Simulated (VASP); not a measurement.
# SiB2Mo5 in VASP: single point with RPBE

Aim: the single point of SiB2Mo5 with RPBE.

Everything below comes from runs of VASP 6.6.1. Logs are shortened: lines on timing, memory, paths and dates and some standing lists are left out, and cuts for length are marked.

### 1 The cell of the first run

The cell holds a slab with vacuum, 16 atoms: a = 5.805 Å, b = 6.773 Å, c = 14.156 Å, α = 90.00°, β = 90.00°, γ = 64.68°.

### 2 Single point, RPBE

Contents of INCAR:

```
  PREC = Accurate
  ENCUT = 420
  EDIFF = 1E-6
  ISMEAR = 1
  SIGMA = 0.0571
  LREAL = False
  LASPH = True
  NELM = 120
  ALGO = Normal
  ISIF = 2
  LWAVE = False
  LCHARG = False
  GGA = RP
  NBANDS = 94
  GGA_COMPAT = False
  NELMDL = -8
```

Contents of KPOINTS:

```
Automatic mesh
0
Gamma
  4 3 1
  0.5 0.5 0
```

Contents of POSCAR:

```
SiB2Mo5
1.0
   -5.8053890000      0.0000000000      0.0000000000
   -2.8968880000      6.1226870000      0.0000000000
    0.0000000000      0.0000000000    -14.1563050000
Si Mo B
2 10 4
Direct
    0.9334180000      0.1812930000      0.7520480000
    0.3061460000      0.4091020000      0.9410180000
    0.3577980000      0.9616030000      0.7397890000
    0.8974270000      0.8617890000      0.6595010000
    0.6173170000      0.1154440000      0.8475390000
    0.0767180000      0.1803870000      0.9114070000
    0.5507060000      0.2598780000      0.6582470000
    0.8243100000      0.6499590000      0.9654530000
    0.1189280000      0.4254950000      0.7800680000
    0.5706060000      0.5076350000      0.8294900000
    0.1109960000      0.8105300000      0.8398910000
    0.6892730000      0.5889900000      0.6646930000
    0.3348910000      0.6098380000      0.7112010000
    0.7539760000      0.7413280000      0.7963190000
    0.8751270000      0.9902530000      0.9822780000
    0.4316430000      0.8639910000      0.8951430000
```

Potentials or basis: VASP PAW PBE potentials, release 64 (Si, Mo_sv, B).

The run is started by

```sh
$ cat potpaw_PBE.64/Si/POTCAR potpaw_PBE.64/Mo_sv/POTCAR potpaw_PBE.64/B/POTCAR > POTCAR
$ mpirun -np 1 vasp_std > vasp.out
```

OUTCAR:

```text
PREC = Accurate
   ENCUT = 420
   EDIFF = 1E-6
   ISMEAR = 1
   LREAL = False
   LASPH = True
   NELM = 120
   ISIF = 2
   GGA = RP
   NELMDL = -8

 ion  position               nearest neighbor table
   1  0.933  0.181  0.752-   3 2.28   9 2.36   6 2.40   7 2.44   5 2.47  10 2.56  11 2.59   4 2.61
                            12 2.80
   2  0.306  0.409  0.941-   5 2.43   6 2.47  10 2.48   9 2.51   8 2.59  11 2.84
   3  0.358  0.962  0.740-   1 2.28  16 2.28  14 2.28  13 2.48  11 2.52   5 2.65  12 2.65   9 2.90
                             7 2.93   6 2.95  10 3.06   4 3.12   4 3.23
   4  0.897  0.862  0.660-  14 2.39  13 2.49   7 2.58  12 2.61   1 2.61  11 2.79   3 3.12   9 3.17
                             5 3.21   3 3.23
   5  0.617  0.115  0.848-  15 2.35  14 2.42   2 2.43  16 2.47   1 2.47  10 2.57   3 2.65  11 2.73
                             7 2.82   9 2.91   6 3.02   6 3.11   4 3.21   8 3.31
   6  0.077  0.180  0.911-  16 2.26  15 2.31   1 2.40   2 2.47   9 2.57  11 2.63   3 2.95   8 2.98
                             5 3.02  10 3.05   5 3.11
   7  0.551  0.260  0.658-  13 2.28   1 2.44   4 2.58  12 2.68   5 2.82   9 2.85   3 2.93  10 2.98

   8  0.824  0.650  0.965-  16 2.34  15 2.46  14 2.46   2 2.59  10 2.83  11 2.94   6 2.98   9 3.15
                             5 3.31
   9  0.119  0.425  0.780-  14 2.29  13 2.33   1 2.36   2 2.51   6 2.57  11 2.72  12 2.78   7 2.85
                             3 2.90   5 2.91  10 2.99  10 3.07   8 3.15   4 3.17
  10  0.571  0.508  0.829-  13 2.08  14 2.30  16 2.38   2 2.48   1 2.56  12 2.56   5 2.57  11 2.58
                             8 2.83   7 2.98   9 2.99   6 3.05   3 3.06   9 3.07
  11  0.111  0.811  0.840-  16 2.19  13 2.31  14 2.39  15 2.45   3 2.52  10 2.58   1 2.59   6 2.63
                             9 2.72   5 2.73   4 2.79   2 2.84   8 2.94
  12  0.689  0.589  0.665-  13 2.11  14 2.24  10 2.56   4 2.61   3 2.65   7 2.68   9 2.78   1 2.80

  13  0.335  0.610  0.711-  10 2.08  12 2.11   7 2.28  11 2.31   9 2.33   3 2.48   4 2.49
  14  0.754  0.741  0.796-  12 2.24   3 2.28   9 2.29  10 2.30   4 2.39  11 2.39   5 2.42   8 2.46

  15  0.875  0.990  0.982-   6 2.31   5 2.35  11 2.45   8 2.46
  16  0.432  0.864  0.895-  11 2.19   6 2.26   3 2.28   8 2.34  10 2.38   5 2.47

  LATTYP: Found a simple monoclinic cell.
 ALAT       =     5.8053890000
 B/A-ratio  =     2.4384765603
 C/A-ratio  =     1.1667474448
 COS(beta)  =    -0.4276845095

  Lattice vectors:

 A1 = (  -5.8053890000,   0.0000000000,   0.0000000000)
 A2 = (   0.0000000000,   0.0000000000, -14.1563050000)
 A3 = (   2.8968880000,  -6.1226870000,   0.0000000000)

Analysis of symmetry for initial positions (statically):
=====================================================================
 Subroutine PRICEL returns:
 Original cell was already a primitive cell.

 Routine SETGRP: Setting up the symmetry group for a
[... 140 lines left out ...]
   NELECT =     160.0000    total number of electrons
   NUPDOWN=      -1.0000    fix difference up-down
   EMIN   =  10.00;   EMAX   =-10.00  energy-range for DOS
   EFERMI =   0.00;   METHOD = LEGACY
   ISMEAR =     1;   SIGMA  =   0.06  broadening in eV -4-tet -1-fermi 0-gaus
   EFERMI_NEDOS =   21; number of points for ismear=-14 and -15
   IALGO  =     38    algorithm
   IMIX   =      4    mixing-type and parameters
     AMIX     =   0.40;   BMIX     =  1.00
     AMIX_MAG =   1.60;   BMIX_MAG =  1.00
  volume/ion in A,a.u.               =      31.45       212.23
  Fermi-wavevector in a.u.,A,eV,Ry     =   1.117396  2.111572 16.987874  1.248574
  Thomas-Fermi vector in A             =   2.254018
   LORBIT       =      0    0 simple, 1 ext, 2 COOP (PROOUT), +10 PAW based schemes
   GGA     = RP    functional components
   LHFCALC =     F    Hartree Fock is set to
   AEXX    =    0.0000 exact exchange contribution
   IVDW    =     0    specifies the selected vdW correction
   LEPSILON=     F    determine dielectric tensor
   LRPA    =     F    only Hartree local field effects (RPA)
 non-spin polarized calculation
 Methfessel and Paxton  Order N= 1 SIGMA  =   0.06
  energy-cutoff  :      420.00
  volume of cell :      503.18
 maximum number of plane-waves:      9850
   NGX = 19   NGY = 23   NGZ = 47

 number of electron     160.0000008 magnetization

 Free energy of the ion-electron system (eV)
  ---------------------------------------------------
  ext. energy  EPLUGINS =         0.00000000
  ---------------------------------------------------
  free energy    TOTEN  =      -128.32724600 eV

  energy without entropy =     -128.32748112  energy(sigma->0) =     -128.32732437

 E-fermi :   2.5010     XC(G=0):  -6.7118

 val. band max:        2.4862492761   @ k =   0.3750   0.1667   0.0000
 cond. band min:       2.5220180323   @ k =   0.3750   0.5000   0.0000
 fundamental gap:      0.0357687561
 Fermi energy:         2.5010089946

 k-point     1 :       0.1250    0.1667    0.0000
  band No.  band energies     occupation
      1     -58.6168      2.00000
      2     -58.5542      2.00000
      3     -58.4545      2.00000
      4     -58.4341      2.00000
      5     -58.4226      2.00000
      6     -58.3707      2.00000
[... 559 lines left out ...]
     91       3.8084      0.00000
     92       3.8915      0.00000
 [bands above 92 left out]

------------------------ aborting loop because EDIFF is reached ----------------------------------------

  FORCE on cell =-STRESS in cart. coord.  units (eV):
  Direction    XX          YY          ZZ          XY          YZ          ZX
  --------------------------------------------------------------------------------------
  -------------------------------------------------------------------------------------
  Total       20.6519065     10.1987304      9.9065489     -0.1663446     -3.6772754      2.5772832
  in kB       65.7578245     32.4738214     31.5434850     -0.5296586    -11.7088283      8.2063386
  external PRESSURE =      43.2583770 kB  Pullay stress =       0.0000000 kB

 VOLUME and BASIS-vectors are now :
 -----------------------------------------------------------------------------
  energy-cutoff  :      420.00
  volume of cell :      503.18
      direct lattice vectors                 reciprocal lattice vectors
    -5.805389000  0.000000000  0.000000000    -0.172253746 -0.081500134  0.000000000
    -2.896888000  6.122687000  0.000000000     0.000000000  0.163326984  0.000000000
     0.000000000  0.000000000-14.156305000     0.000000000  0.000000000 -0.070639902

 POSITION                                       TOTAL-FORCE (eV/Angst)
 -----------------------------------------------------------------------------------
     -5.94404      1.11000    -10.64622         2.522601      0.774862      2.809280
     -2.96242      2.50480    -13.32134         0.347167      1.718804     -2.030240
     -4.86281      5.88759    -10.47268        -2.534221     -1.496008      2.952971
     -7.70642      5.27646     -9.33610        -0.582209     -0.229995     -1.944383
     -3.91819      0.70683    -11.99802         1.348960     -2.711708     -1.970823
     -0.96794      1.10445    -12.90216         0.552502     -0.593017     -3.038939
[... 8 lines left out ...]
     -7.94910      6.06301    -13.90543         0.146113     -1.027447      1.158995
     -5.00874      5.28995    -12.67192        -1.881085     -0.614671     -0.224602
 -----------------------------------------------------------------------------------
    total drift:                               -0.000101     -0.000394      0.000415

  FREE ENERGIE OF THE ION-ELECTRON SYSTEM (eV)
  ---------------------------------------------------
  free  energy   TOTEN  =      -128.3272459950 eV

  energy  without entropy=     -128.3274811189  energy(sigma->0) =     -128.32732437
```

OSZICAR:

```text
N       E                     dE             d eps       ncg     rms          rms(c)
DAV:   1     0.140747072377E+04    0.14075E+04   -0.90167E+04  1528   0.131E+03
DAV:   2    -0.782555421599E+02   -0.14857E+04   -0.14500E+04  1306   0.408E+02
DAV:   3    -0.146285246649E+03   -0.68030E+02   -0.65371E+02  1464   0.723E+01
[... 24 lines left out ...]
DAV:  28    -0.128327200711E+03   -0.36494E-04   -0.19381E-05  1200   0.170E-02    0.659E-03
DAV:  29    -0.128327235996E+03   -0.35286E-04   -0.13134E-05  1080   0.114E-02    0.371E-03
DAV:  30    -0.128327243769E+03   -0.77730E-05   -0.25770E-06   896   0.453E-03    0.170E-03
DAV:  31    -0.128327245671E+03   -0.19015E-05   -0.90907E-07   840   0.230E-03    0.980E-04
DAV:  32    -0.128327245995E+03   -0.32422E-06   -0.21186E-07   712   0.127E-03
   1 F= -.12832725E+03 E0= -.12832732E+03  d E =0.235124E-03
```

stdout:

```text
POSCAR found type information on POSCAR SiMoB
 POSCAR found :  3 types and      16 ions
 scaLAPACK will be used
 -----------------------------------------------------------------------------
|                                                                             |
|                                                                             |
|     You enforced a specific xc type in the INCAR file but a different       |
|     I HOPE YOU KNOW WHAT YOU ARE DOING!                                     |
|                                                                             |
 -----------------------------------------------------------------------------

 LDA part: xc-table for (Slater+PW92), standard interpolation
 POSCAR, INCAR and KPOINTS ok, starting setup
 FFT: planning ... GRIDC
 FFT: planning ... GRID_SOFT
 FFT: planning ... GRID
 WAVECAR not read
 entering main loop
```

It took 9 min on 1 thread of Intel Xeon 8481C, shared host; peak memory 0.52 GiB.

Results:

```yaml
Free_energy: -128.3272 eV
Largest_force: 4.169 eV/Å
Band_gap_on_the_k_mesh: 0.04 eV
```

Forces on the atoms (eV/Å):
```
Si   2.523  0.775  2.809
Si   0.347  1.719 -2.030
Mo  -2.534 -1.496  2.953
Mo  -0.582 -0.230 -1.944
Mo   1.349 -2.712 -1.971
Mo   0.553 -0.593 -3.039
Mo   1.614 -0.272 -0.299
Mo  -1.047  2.448  2.214
Mo  -1.190  1.640  1.970
Mo  -2.505  0.785 -2.142
Mo   2.949 -1.536 -2.156
Mo  -1.395 -1.028  1.890
B    1.945  1.540  1.696
B   -0.290  0.603 -0.887
B    0.146 -1.027  1.159
B   -1.881 -0.615 -0.225
```

Caveat: there is no dipole correction, which matters where the two faces differ; the PAW data sets were made with another functional, which shifts forces and pressure a little.
